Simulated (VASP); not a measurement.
# BaS (Fm-3m) in VASP: a series of runs

Runs on BaS. Level: PBE. Tasks: electric field gradients, single point.

All numbers are computed with VASP 6.6.1; they aren't measurements. Logs are shortened: lines on timing, memory, paths and dates and some standing lists are left out, and cuts for length are marked.

## 1. The cell of the first run

Symmetry: Fm-3m, No. 225, cubic system. The conventional cell has a = 6.388 Å, b = 6.388 Å, c = 6.388 Å, α = 90.00°, β = 90.00°, γ = 90.00°. Within 4.2 Å of Ba (site symmetry m-3m) lie 6 S at 3.19 Å. Within 4.2 Å of S (site symmetry m-3m) lie 6 Ba at 3.19 Å.

## 2. Electric field gradients, PBE

File INCAR:

```
PREC = Accurate
ENCUT = 520
EDIFF = 1E-8
ISMEAR = -1
SIGMA = 0.02
LREAL = False
LASPH = True
NELM = 60
ALGO = Normal
ISIF = 2
LWAVE = False
LCHARG = False
GGA = PE
LEFG = True
NBANDS = 15
```

File KPOINTS:

```
regular mesh
0
Gamma
  8 8 8
```

File POSCAR:

```
BaS
1.0
    0.0000000000      3.1937500000      3.1937500000
    3.1937500000      0.0000000000      3.1937500000
    3.1937500000      3.1937500000      0.0000000000
Ba S
1 1
Direct
    0.0000000000      0.0000000000      0.0000000000
    0.5000000000      0.5000000000      0.5000000000
```

Potentials or basis: VASP PAW PBE potentials, release 64 (Ba_sv, S).

Run with:

```
cat potpaw_PBE.64/Ba_sv/POTCAR potpaw_PBE.64/S/POTCAR > POTCAR
mpirun -np 1 vasp_std > vasp.out
```

OUTCAR:

```text
PREC = Accurate
   ENCUT = 520
   EDIFF = 1E-8
   ISMEAR = -1
   LREAL = False
   LASPH = True
   NELM = 60
   ISIF = 2
   GGA = PE

 ion  position               nearest neighbor table
   1  0.000  0.000  0.000-   2 3.19   2 3.19   2 3.19   2 3.19   2 3.19   2 3.19
   2  0.500  0.500  0.500-   1 3.19   1 3.19   1 3.19   1 3.19   1 3.19   1 3.19

  LATTYP: Found a face centered cubic cell.
 ALAT       =     6.3875000000

  Lattice vectors:

 A1 = (   0.0000000000,   3.1937500000,   3.1937500000)
 A2 = (   3.1937500000,   0.0000000000,   3.1937500000)
 A3 = (   3.1937500000,   3.1937500000,   0.0000000000)

Analysis of symmetry for initial positions (statically):
=====================================================================
 Subroutine PRICEL returns:
 Original cell was already a primitive cell.

 Routine SETGRP: Setting up the symmetry group for a
 face centered cubic supercell.

 Subroutine GETGRP returns: Found 48 space group operations
 (whereof 48 operations were pure point group operations)
 out of a pool of 48 trial point group operations.

The static configuration has the point symmetry O_h .

Analysis of symmetry for dynamics (positions and initial velocities):
=====================================================================
 Subroutine PRICEL returns:
 Original cell was already a primitive cell.

 Routine SETGRP: Setting up the symmetry group for a
 face centered cubic supercell.

 Subroutine GETGRP returns: Found 48 space group operations
 (whereof 48 operations were pure point group operations)
 out of a pool of 48 trial point group operations.

The dynamic configuration has the point symmetry O_h .

 Subroutine INISYM returns: Found 48 space group operations
 (whereof 48 operations are pure point group operations),
 and found     1 'primitive' translations

----------------------------------------------------------------------------------------

                                     Primitive cell

  volume of cell :      65.1527

  direct lattice vectors                    reciprocal lattice vectors
     0.000000000  3.193750000  3.193750000    -0.156555773  0.156555773  0.156555773
     3.193750000  0.000000000  3.193750000     0.156555773 -0.156555773  0.156555773
     3.193750000  3.193750000  0.000000000     0.156555773  0.156555773 -0.156555773
[... 128 lines left out ...]
  free energy    TOTEN  =       -10.18475313 eV

  energy without entropy =      -10.18475313  energy(sigma->0) =      -10.18475313

 E-fermi :   1.8450     XC(G=0):  -8.6259

 val. band max:        1.4536523675   @ k =   0.0000   0.0000   0.0000
 cond. band min:       3.5609403718   @ k =   0.5000   0.5000   0.0000
 fundamental gap:      2.1072880043
 Fermi energy:         1.8449942221

 k-point     1 :       0.0000    0.0000    0.0000
  band No.  band energies     occupation
      1     -24.6206      2.00000
      2      -9.6762      2.00000
      3      -9.6762      2.00000
      4      -9.6762      2.00000
      5      -8.9068      2.00000
      6       1.4537      2.00000
      7       1.4537      2.00000
      8       1.4537      2.00000
      9       5.0534      0.00000
     10       5.3225      0.00000
     11       5.3225      0.00000
     12       5.3225      0.00000
     13       6.2483      0.00000
     14       6.2483      0.00000
[... 401 lines left out ...]
      2     -10.6046      2.00000
      3      -9.8702      2.00000
      4      -9.7809      2.00000
      5      -7.9679      2.00000
      6      -0.0287      2.00000
      7       0.5900      2.00000
      8       0.6683      2.00000
      9       6.1444      0.00000
     10       6.3229      0.00000
     11       8.1106      0.00000
     12       8.3433      0.00000
     13       9.2994      0.00000
     14      10.2194      0.00000
     15      10.8891      0.00000

 [... further k-points ...]
[... 5 lines left out ...]
  --------------------------------------------------------------------------------------
  -------------------------------------------------------------------------------------
  Total        0.5808468      0.5808468      0.5808468     -0.0000000     -0.0000000      0.0000000
  in kB       14.2836589     14.2836589     14.2836589     -0.0000000     -0.0000000      0.0000000
  external PRESSURE =      14.2836589 kB  Pullay stress =       0.0000000 kB

 VOLUME and BASIS-vectors are now :
 -----------------------------------------------------------------------------
  energy-cutoff  :      520.00
  volume of cell :       65.15
      direct lattice vectors                 reciprocal lattice vectors
     0.000000000  3.193750000  3.193750000    -0.156555773  0.156555773  0.156555773
     3.193750000  0.000000000  3.193750000     0.156555773 -0.156555773  0.156555773
     3.193750000  3.193750000  0.000000000     0.156555773  0.156555773 -0.156555773

 POSITION                                       TOTAL-FORCE (eV/Angst)
 -----------------------------------------------------------------------------------
      0.00000      0.00000      0.00000        -0.000000      0.000000      0.000000
      3.19375      3.19375      3.19375         0.000000     -0.000000     -0.000000
 -----------------------------------------------------------------------------------
    total drift:                                0.000000      0.000000      0.000000

  FREE ENERGIE OF THE ION-ELECTRON SYSTEM (eV)
  ---------------------------------------------------
  free  energy   TOTEN  =       -10.1847531330 eV

  energy  without entropy=      -10.1847531330  energy(sigma->0) =      -10.18475313

 Electric field gradients (V/A^2)
---------------------------------------------------------------------
 ion       V_xx      V_yy      V_zz      V_xy      V_xz      V_yz
---------------------------------------------------------------------
   1       0.000    -0.000    -0.000     0.000     0.000     0.000
   2       0.000     0.000     0.000     0.000     0.000     0.000
---------------------------------------------------------------------

 Electric field gradients after diagonalization (V/A^2)
 (convention: |V_zz| > |V_xx| > |V_yy|)
----------------------------------------------------------------------
 ion       V_xx      V_yy      V_zz     asymmetry (V_yy - V_xx)/ V_zz
----------------------------------------------------------------------
   1      -0.000    -0.000     0.000       0.000
   2      -0.000    -0.000     0.001       0.000
----------------------------------------------------------------------

           NMR quadrupolar parameters

 Cq : quadrupolar parameter    Cq=e*Q*V_zz/h
 eta: asymmetry parameters     (V_yy - V_xx)/ V_zz
 Q  : nuclear electric quadrupole moment in mb (millibarn)
----------------------------------------------------------------------
 ion       Cq(MHz)       eta       Q (mb)
----------------------------------------------------------------------
   1       0.000       0.000       1.000
   2       0.000       0.000       1.000
----------------------------------------------------------------------
```

OSZICAR:

```text
N       E                     dE             d eps       ncg     rms          rms(c)
DAV:   1     0.835709299637E+02    0.83571E+02   -0.68163E+03   870   0.923E+02
DAV:   2    -0.580697168444E+01   -0.89378E+02   -0.81395E+02  1176   0.168E+02
DAV:   3    -0.105582448913E+02   -0.47513E+01   -0.47215E+01  1181   0.410E+01
DAV:   4    -0.106629069489E+02   -0.10466E+00   -0.10464E+00  1082   0.615E+00
DAV:   5    -0.106657988549E+02   -0.28919E-02   -0.28918E-02  1188   0.863E-01    0.481E+00
DAV:   6    -0.101674447053E+02    0.49835E+00   -0.67657E-01  1003   0.496E+00    0.330E+00
DAV:   7    -0.101695550122E+02   -0.21103E-02   -0.18605E-01  1081   0.243E+00    0.212E+00
DAV:   8    -0.101834009431E+02   -0.13846E-01   -0.24669E-02   968   0.114E+00    0.201E-01
DAV:   9    -0.101838184907E+02   -0.41755E-03   -0.32654E-03  1115   0.415E-01    0.148E-01
DAV:  10    -0.101846610938E+02   -0.84260E-03   -0.97239E-04   905   0.209E-01    0.393E-02
DAV:  11    -0.101847502030E+02   -0.89109E-04   -0.11872E-04  1101   0.660E-02    0.120E-02
DAV:  12    -0.101847530767E+02   -0.28737E-05   -0.62909E-06   961   0.165E-02    0.345E-03
DAV:  13    -0.101847530223E+02    0.54336E-07   -0.26516E-07  1165   0.322E-03    0.258E-03
DAV:  14    -0.101847531567E+02   -0.13438E-06   -0.34169E-08  1010   0.141E-03    0.332E-04
DAV:  15    -0.101847531386E+02    0.18101E-07   -0.87905E-09   859   0.604E-04    0.489E-04
DAV:  16    -0.101847531282E+02    0.10402E-07   -0.11392E-09   533   0.273E-04    0.712E-05
DAV:  17    -0.101847531330E+02   -0.47726E-08   -0.15212E-10   547   0.103E-04
   1 F= -.10184753E+02 E0= -.10184753E+02  d E =-.169008E-10
```

stdout:

```text
POSCAR found type information on POSCAR BaS
 POSCAR found :  2 types and       2 ions
 scaLAPACK will be used
 LDA part: xc-table for (Slater+PW92), standard interpolation
 POSCAR, INCAR and KPOINTS ok, starting setup
 FFT: planning ... GRIDC
 FFT: planning ... GRID_SOFT
 FFT: planning ... GRID
 WAVECAR not read
 entering main loop
ion   1

ion   2
```

Wall time 19 s (1 thread of Intel Xeon Platinum 8488C (Sapphire Rapids), shared host); peak memory 0.21 GiB.

Results:

```yaml
Free_energy: -10.1848 eV
Pressure: 1.4 GPa
Band_gap_on_the_k_mesh: 2.11 eV (least direct gap 2.24 eV)
Largest_electric_field_gradient_by_atom: under 0.05 V/Å² on every atom
```

Caveat: spin-orbit coupling is left out, which moves the levels of the heavy elements. Expect the measured gap to be larger: semilocal functionals such as PBE lack the derivative discontinuity.

## 3. Single point, PBE

POSCAR is that of step 2.

File INCAR.step1:

```
SYSTEM = BaS
PREC     = Accurate       ! precision mode
ENCUT    = 520            ! plane-wave cutoff, eV
EDIFF    = 1E-6           ! SCF threshold, eV
ISMEAR   = -1             ! smearing method
SIGMA    = 0.02           ! smearing width, eV
LREAL    = .FALSE.        ! projectors in reciprocal space
LASPH    = .TRUE.         ! aspherical terms in the spheres
NELM     = 60             ! most SCF steps
ALGO     = Normal         ! electronic algorithm
ISIF     = 2              ! what is computed and relaxed
LWAVE    = .FALSE.        ! write WAVECAR
LCHARG   = .TRUE.         ! write CHGCAR
GGA      = PE             ! functional
NBANDS   = 15             ! bands
```

File KPOINTS.step1:

```
regular mesh
0
G
  8 8 8
  0 0 0
```

File INCAR.step2:

```
SYSTEM = BaS
PREC     = Accurate       ! precision mode
ENCUT    = 520            ! plane-wave cutoff, eV
EDIFF    = 1E-6           ! SCF threshold, eV
ISMEAR   = -5             ! smearing method
SIGMA    = 0.02           ! smearing width, eV
LREAL    = .FALSE.        ! projectors in reciprocal space
LASPH    = .TRUE.         ! aspherical terms in the spheres
NELM     = 60             ! most SCF steps
ALGO     = Normal         ! electronic algorithm
ISIF     = 2              ! what is computed and relaxed
LWAVE    = .FALSE.        ! write WAVECAR
LCHARG   = .FALSE.        ! write CHGCAR
GGA      = PE             ! functional
LORBIT   = 11             ! projections on sites
NEDOS    = 2001           ! points of the DOS
ICHARG   = 11             ! starting density
```

File KPOINTS.step2:

```
regular mesh
0
G
  12 12 12
  0 0 0
```

Potentials or basis: VASP PAW PBE potentials, release 64 (Ba_sv, S).

Run with:

```
cat potpaw_PBE.64/Ba_sv/POTCAR potpaw_PBE.64/S/POTCAR > POTCAR
cp INCAR.step1 INCAR
cp KPOINTS.step1 KPOINTS
mpirun -np 1 vasp_std > vasp.out
cp INCAR.step2 INCAR
cp KPOINTS.step2 KPOINTS
mpirun -np 1 vasp_std > vasp.out
```

Run time: 29 s. Hardware: 1 thread of Intel Xeon Platinum 8488C (Sapphire Rapids), shared host; peak memory 0.23 GiB.

It converged, with:

```
Valence electrons inside the program's atomic spheres : Ba 7.91; S 3.75
```

Levels at points of the mesh, in eV from the valence-band top:
```
           k point  band 5  band 6  band 7  band 8  band 9  band 10  band 11  band 12
(0.00, 0.00, 0.00)  -10.36    0.00    0.00    0.00    3.60     3.87     3.87     3.87
(0.50, 0.00, 0.00)   -9.12   -1.94   -1.09   -1.09    5.54     5.69     6.31     6.31
(0.50, 0.50, 0.00)  -10.27   -0.52   -0.14   -0.14    2.11     5.93     6.03     7.50
```

Caveat: spin-orbit coupling is left out, which moves the levels of the heavy elements.
